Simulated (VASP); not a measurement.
# AlMoW3 (Pm-3m) in VASP: a series of runs

The runs below take AlMoW3 through single point, with PBE.

All numbers are computed with VASP 6.6.1; they aren't measurements. Logs are shortened: lines on timing, memory, paths and dates and some standing lists are left out, and cuts for length are marked.

### 1 The cell of the first run

Symmetry: Pm-3m, No. 221, cubic system. Conventional cell: a = 4.707 Å, b = 4.707 Å, c = 4.707 Å, α = 90.00°, β = 90.00°, γ = 90.00°. Al (site symmetry m-3m) has 12 W at 3.33 Å and 8 Mo at 4.08 Å within 4.4 Å. Mo (site symmetry m-3m) has 6 W at 2.35 Å within 3.1 Å. W (site symmetry 4/mmm) has 2 Mo at 2.35 Å within 3.1 Å.

The cell was generated, and may not be a known phase.

### 2 Single point, PBE

INCAR

```
  ALGO = Normal
  EDIFF = 1E-6
  ENCUT = 500
  GGA = PE
  GGA_COMPAT = False
  ISIF = 2
  ISMEAR = 0
  LASPH = True
  LCHARG = False
  LREAL = False
  LWAVE = False
  NBANDS = 38
  NELM = 120
  PREC = Accurate
  SIGMA = 0.2
```

KPOINTS

```
k-points
0
Gamma
  4 4 4
```

POSCAR

```
AlMoW3
1.0
    4.7071633031      0.0000000000      0.0000000000
    0.0000000000      4.7071633031      0.0000000000
    0.0000000000      0.0000000000      4.7071633031
Al Mo W
1 1 3
Direct
    0.5000000000      0.5000000000      0.5000000000
    0.0000000000      0.0000000000      0.0000000000
    0.5000000000      0.0000000000      0.0000000000
    0.0000000000      0.5000000000      0.0000000000
    0.0000000000      0.0000000000      0.5000000000
```

Potentials or basis: VASP PAW PBE potentials, release 64 (Al, Mo_sv, W_sv).

Launch:

```sh
$ cat potpaw_PBE.64/Al/POTCAR potpaw_PBE.64/Mo_sv/POTCAR potpaw_PBE.64/W_sv/POTCAR > POTCAR
$ mpirun -np 1 vasp_std > vasp.out
```

OUTCAR:

```text
EDIFF = 1E-6
   ENCUT = 500
   GGA = PE
   ISIF = 2
   ISMEAR = 0
   LASPH = True
   LREAL = False
   NELM = 120
   PREC = Accurate

 ion  position               nearest neighbor table
   1  0.500  0.500  0.500-   3 3.33   4 3.33   5 3.33   3 3.33   4 3.33   3 3.33   5 3.33   3 3.33
                             4 3.33   5 3.33   4 3.33   5 3.33
   2  0.000  0.000  0.000-   3 2.35   4 2.35   5 2.35   5 2.35   4 2.35   3 2.35
   3  0.500  0.000  0.000-   2 2.35   2 2.35   4 3.33   5 3.33   1 3.33   5 3.33   1 3.33   4 3.33
                             1 3.33   1 3.33   4 3.33   5 3.33   5 3.33   4 3.33
   4  0.000  0.500  0.000-   2 2.35   2 2.35   3 3.33   5 3.33   1 3.33   5 3.33   1 3.33   3 3.33
                             5 3.33   5 3.33   1 3.33   3 3.33   1 3.33   3 3.33
   5  0.000  0.000  0.500-   2 2.35   2 2.35   3 3.33   4 3.33   1 3.33   3 3.33   4 3.33   1 3.33
                             4 3.33   4 3.33   1 3.33   3 3.33   3 3.33   1 3.33

  LATTYP: Found a simple cubic cell.
 ALAT       =     4.7071633031

  Lattice vectors:

 A1 = (   4.7071633031,   0.0000000000,   0.0000000000)
 A2 = (   0.0000000000,   4.7071633031,   0.0000000000)
 A3 = (   0.0000000000,   0.0000000000,   4.7071633031)

Analysis of symmetry for initial positions (statically):
=====================================================================
 Subroutine PRICEL returns:
 Original cell was already a primitive cell.

 Routine SETGRP: Setting up the symmetry group for a
 simple cubic supercell.

 Subroutine GETGRP returns: Found 48 space group operations
 (whereof 48 operations were pure point group operations)
 out of a pool of 48 trial point group operations.

The static configuration has the point symmetry O_h .

Analysis of symmetry for dynamics (positions and initial velocities):
=====================================================================
 Subroutine PRICEL returns:
 Original cell was already a primitive cell.

 Routine SETGRP: Setting up the symmetry group for a
 simple cubic supercell.

 Subroutine GETGRP returns: Found 48 space group operations
 (whereof 48 operations were pure point group operations)
 out of a pool of 48 trial point group operations.

The dynamic configuration has the point symmetry O_h .

 Subroutine INISYM returns: Found 48 space group operations
 (whereof 48 operations are pure point group operations),
 and found     1 'primitive' translations

----------------------------------------------------------------------------------------

                                     Primitive cell

  volume of cell :     104.2984

  direct lattice vectors                    reciprocal lattice vectors
     4.707163303  0.000000000  0.000000000     0.212442173  0.000000000  0.000000000
     0.000000000  4.707163303  0.000000000     0.000000000  0.212442173  0.000000000
     0.000000000  0.000000000  4.707163303     0.000000000  0.000000000  0.212442173

  length of vectors
     4.707163303  4.707163303  4.707163303     0.212442173  0.212442173  0.212442173

  position of ions in fractional coordinates (direct lattice)
     0.500000000  0.500000000  0.500000000
     0.000000000  0.000000000  0.000000000
     0.500000000  0.000000000  0.000000000
     0.000000000  0.500000000  0.000000000
     0.000000000  0.000000000  0.500000000

  ion indices of the primitive-cell ions
   primitive index   ion index
                 1           1
                 2           2
                 3           3
                 4           4
                 5           5

----------------------------------------------------------------------------------------

 KPOINTS: k-points

Automatic generation of k-mesh.
 Grid dimensions read from file:
 generate k-points for:    4    4    4

 Generating k-lattice:

  Cartesian coordinates                     Fractional coordinates (reciprocal lattice)
     0.053110543  0.000000000  0.000000000     0.250000000  0.000000000  0.000000000
     0.000000000  0.053110543  0.000000000     0.000000000  0.250000000  0.000000000
     0.000000000  0.000000000  0.053110543     0.000000000  0.000000000  0.250000000

  Length of vectors
     0.053110543  0.053110543  0.053110543

  Shift w.r.t. Gamma in fractional coordinates (k-lattice)
     0.000000000  0.000000000  0.000000000

 Subroutine IBZKPT returns following result:
 ===========================================

 Found     10 irreducible k-points:

 Following reciprocal coordinates:
            Coordinates               Weight
  0.000000  0.000000  0.000000      1.000000
  0.250000  0.000000  0.000000      6.000000
  0.500000  0.000000  0.000000      3.000000
  0.250000  0.250000  0.000000     12.000000
  0.500000  0.250000  0.000000     12.000000
  0.500000  0.500000  0.000000      3.000000
  0.250000  0.250000  0.250000      8.000000
  0.500000  0.250000  0.250000     12.000000
  0.500000  0.500000  0.250000      6.000000
  0.500000  0.500000  0.500000      1.000000
   k-points           NKPTS =     10   k-points in BZ     NKDIM =     10   number of bands    NBANDS=     38
   number of dos      NEDOS =    301   number of ions     NIONS =      5
   total plane-waves  NPLWV =  46656
   dimension x,y,z NGX =    36 NGY =   36 NGZ =   36
   dimension x,y,z NGXF=    72 NGYF=   72 NGZF=   72
   ions per type =               1   1   3
   NGX,Y,Z   is equivalent  to a cutoff of  12.71, 12.71, 12.71 a.u.
   NGXF,Y,Z  is equivalent  to a cutoff of  25.43, 25.43, 25.43 a.u.
 SYSTEM =  unknown system
   PREC   = accura    normal or accurate (medium, high low for compatibility)
   ISTART =      0    job   : 0-new  1-cont  2-samecut
   ICHARG =      2    charge: 1-file 2-atom 10-const
   ISPIN  =      1    spin polarized calculation?
   LNONCOLLINEAR =      F non collinear calculations
   LSORBIT =      F    spin-orbit coupling
   LASPH  =      T    aspherical Exc in radial PAW
   ENCUT  =  500.0 eV  36.75 Ry    6.06 a.u.   8.58  8.58  8.58*2*pi/ulx,y,z
   NELM   =    120;   NELMIN=  2; NELMDL= -5     # of ELM steps
   EDIFF  = 0.1E-05   stopping-criterion for ELM
   LREAL  =      F    real-space projection
   EDIFFG = 0.1E-04   stopping-criterion for IOM
   NSW    =      0    number of steps for IOM
   IBRION =     -1    ionic relax: 0-MD 1-quasi-New 2-CG
   NFREE  =      0    steps in history (QN), initial steepest desc. (CG)
   ISIF   =      2    stress and relaxation
   ISYM   =      2    0-nonsym 1-usesym 2-fastsym
   POTIM  = 0.5000    time-step for ionic-motion
   TEBEG  =    0.0;   TEEND  =   0.0 temperature during run
   PSTRESS=    0.0 pullay stress
   NELECT =      59.0000    total number of electrons
   NUPDOWN=      -1.0000    fix difference up-down
   EMIN   =  10.00;   EMAX   =-10.00  energy-range for DOS
   EFERMI =   0.00;   METHOD = LEGACY
   ISMEAR =     0;   SIGMA  =   0.20  broadening in eV -4-tet -1-fermi 0-gaus
   EFERMI_NEDOS =   21; number of points for ismear=-14 and -15
   IALGO  =     38    algorithm
   IMIX   =      4    mixing-type and parameters
     AMIX     =   0.40;   BMIX     =  1.00
     AMIX_MAG =   1.60;   BMIX_MAG =  1.00
  volume/ion in A,a.u.               =      20.86       140.77
  Fermi-wavevector in a.u.,A,eV,Ry     =   1.353940  2.558576 24.941585  1.833155
  Thomas-Fermi vector in A             =   2.481154
   LORBIT       =      0    0 simple, 1 ext, 2 COOP (PROOUT), +10 PAW based schemes
   GGA     = PE    functional components
   LHFCALC =     F    Hartree Fock is set to
   AEXX    =    0.0000 exact exchange contribution
   IVDW    =     0    specifies the selected vdW correction
   LEPSILON=     F    determine dielectric tensor
   LRPA    =     F    only Hartree local field effects (RPA)
 non-spin polarized calculation
 Gauss-broadening in eV      SIGMA  =   0.20
  energy-cutoff  :      500.00
  volume of cell :      104.30
 maximum number of plane-waves:      2680
 NGX is ok and might be reduce to    36
   NGX = 17   NGY = 17   NGZ = 17

 number of electron      59.0000009 magnetization

 Free energy of the ion-electron system (eV)
  ---------------------------------------------------
  ext. energy  EPLUGINS =         0.00000000
  ---------------------------------------------------
  free energy    TOTEN  =       -43.13165328 eV

  energy without entropy =      -42.98501732  energy(sigma->0) =      -43.05833530

 E-fermi :   7.5433     XC(G=0): -11.2965

 val. band max:        7.5312779257   @ k =   0.5000   0.5000   0.5000
 cond. band min:       7.5436235495   @ k =   0.0000   0.0000   0.0000
 fundamental gap:      0.0123456238
 Fermi energy:         7.5433276543

 k-point     1 :       0.0000    0.0000    0.0000
  band No.  band energies     occupation
      1     -66.9067      2.00000
      2     -66.8881      2.00000
      3     -66.8881      2.00000
      4     -52.9346      2.00000
      5     -31.6993      2.00000
      6     -31.6993      2.00000
[... 30 lines left out ...]
     37      10.9098      0.00000
     38      10.9098      0.00000

 k-point     2 :       0.2500    0.0000    0.0000
  band No.  band energies     occupation
      1     -66.9043      2.00000
      2     -66.8904      2.00000
      3     -66.8882      2.00000
      4     -52.9400      2.00000
      5     -31.6904      2.00000
      6     -31.6904      2.00000
[... 30 lines left out ...]
     37      10.7188      0.00000
     38      11.6197      0.00000

 k-point     3 :       0.5000    0.0000    0.0000
  band No.  band energies     occupation
      1     -66.9005      2.00000
      2     -66.8939      2.00000
      3     -66.8882      2.00000
      4     -52.9453      2.00000
      5     -31.6814      2.00000
      6     -31.6814      2.00000
[... 30 lines left out ...]
     37      11.1044      0.00000
[... 207 lines left out ...]
 k-point     9 :       0.5000    0.5000    0.2500
  band No.  band energies     occupation
      1     -66.8941      2.00000
      2     -66.8939      2.00000
      3     -66.8939      2.00000
      4     -52.9613      2.00000
      5     -31.4490      2.00000
      6     -31.2163      2.00000
[... 30 lines left out ...]
     37       9.5473      0.00000
     38       9.5473      0.00000

 k-point    10 :       0.5000    0.5000    0.5000
  band No.  band energies     occupation
      1     -66.8938      2.00000
      2     -66.8938      2.00000
      3     -66.8938      2.00000
      4     -52.9666      2.00000
      5     -31.2346      2.00000
      6     -31.1827      2.00000
[... 30 lines left out ...]
     37       8.2861      0.00000
     38       9.4180      0.00000

------------------------ aborting loop because EDIFF is reached ----------------------------------------

  FORCE on cell =-STRESS in cart. coord.  units (eV):
  Direction    XX          YY          ZZ          XY          YZ          ZX
  --------------------------------------------------------------------------------------
  -------------------------------------------------------------------------------------
  Total        0.9953673      0.9953673      0.9953673      0.0000000      0.0000000     -0.0000000
  in kB       15.2903057     15.2903057     15.2903057      0.0000000      0.0000000     -0.0000000
  external PRESSURE =      15.2903057 kB  Pullay stress =       0.0000000 kB

 VOLUME and BASIS-vectors are now :
 -----------------------------------------------------------------------------
  energy-cutoff  :      500.00
  volume of cell :      104.30
      direct lattice vectors                 reciprocal lattice vectors
     4.707163303  0.000000000  0.000000000     0.212442173  0.000000000  0.000000000
     0.000000000  4.707163303  0.000000000     0.000000000  0.212442173  0.000000000
     0.000000000  0.000000000  4.707163303     0.000000000  0.000000000  0.212442173

 POSITION                                       TOTAL-FORCE (eV/Angst)
 -----------------------------------------------------------------------------------
      2.35358      2.35358      2.35358         0.000000      0.000000      0.000000
      0.00000      0.00000      0.00000         0.000000      0.000000      0.000000
      2.35358      0.00000      0.00000         0.000000      0.000000      0.000000
      0.00000      2.35358      0.00000         0.000000      0.000000      0.000000
      0.00000      0.00000      2.35358         0.000000      0.000000      0.000000
 -----------------------------------------------------------------------------------
    total drift:                                0.000000      0.000000     -0.000000

  FREE ENERGIE OF THE ION-ELECTRON SYSTEM (eV)
  ---------------------------------------------------
  free  energy   TOTEN  =       -43.1316532829 eV

  energy  without entropy=      -42.9850173186  energy(sigma->0) =      -43.05833530
```

Wall time 18 s (1 thread of Intel Xeon 8481C, shared host); peak memory 0.22 GiB.

What came out:

| Quantity | Value |
| --- | --- |
| Free energy | -43.1317 eV |
| Pressure | 1.5 GPa |
| Band gap on the k mesh | zero (an odd number of electrons rules out a gap without spin polarisation) |

Caveat: spin-orbit coupling is left out, which moves the levels of the heavy elements.

### 3 Single point, PBE

This run uses another cell than the first one, of 21.05 Å³/atom.

INCAR

```
SYSTEM = AlMoW3
PREC = Accurate
ENCUT = 500
EDIFF = 1E-6
ISMEAR = 0
SIGMA = 0.2
LREAL = .FALSE.
LASPH = .TRUE.
NELM = 120
ALGO = Normal
ISIF = 2
LWAVE = .FALSE.
LCHARG = .FALSE.
GGA = PE
NBANDS = 38
GGA_COMPAT = .FALSE.
```

KPOINTS

```
regular mesh
0
G
  4 4 4
  0 0 0
```

POSCAR

```
AlMoW3
1.0
    4.7211157616      0.0000000000      0.0000000000
    0.0000000000      4.7211157616      0.0000000000
    0.0000000000      0.0000000000      4.7211157616
Al Mo W
1 1 3
Direct
    0.0000000000      0.0000000000      0.0000000000
    0.5000000000      0.5000000000      0.5000000000
    0.5000000000      0.0000000000      0.5000000000
    0.5000000000      0.5000000000      0.0000000000
    0.0000000000      0.5000000000      0.5000000000
```

Potentials or basis: VASP PAW PBE potentials, release 64 (Al, Mo_sv, W_sv).

Launch:

```sh
$ cat potpaw_PBE.64/Al/POTCAR potpaw_PBE.64/Mo_sv/POTCAR potpaw_PBE.64/W_sv/POTCAR > POTCAR
$ mpirun -np 1 vasp_std > vasp.out
```

Run time: 38 s. Hardware: 1 thread of Intel Xeon 8481C, shared host; peak memory 0.22 GiB.

It converged, with:

| Item | Value |
| --- | --- |
| Free energy | -43.1374 eV |
| Pressure | 0.3 GPa |
| Band gap on the k mesh | zero (an odd number of electrons rules out a gap without spin polarisation) |

Levels at points of the mesh, in eV from the Fermi level:
```
           k point  band 26  band 27  band 28  band 29  band 30  band 31  band 32  band 33
(0.00, 0.00, 0.00)    -0.17    -0.17    -0.17     0.01     0.01     0.01     2.12     2.12
(0.50, 0.00, 0.00)    -1.32    -1.32    -0.65    -0.65    -0.43    -0.01     0.25     1.29
(0.50, 0.50, 0.00)    -1.55    -1.55    -0.99    -0.84     0.11     0.13     0.13     0.71
(0.50, 0.50, 0.50)    -1.18    -0.23    -0.23    -0.04     0.10     0.10     0.10     0.63
```

Caveat: spin-orbit coupling is left out, which moves the levels of the heavy elements.
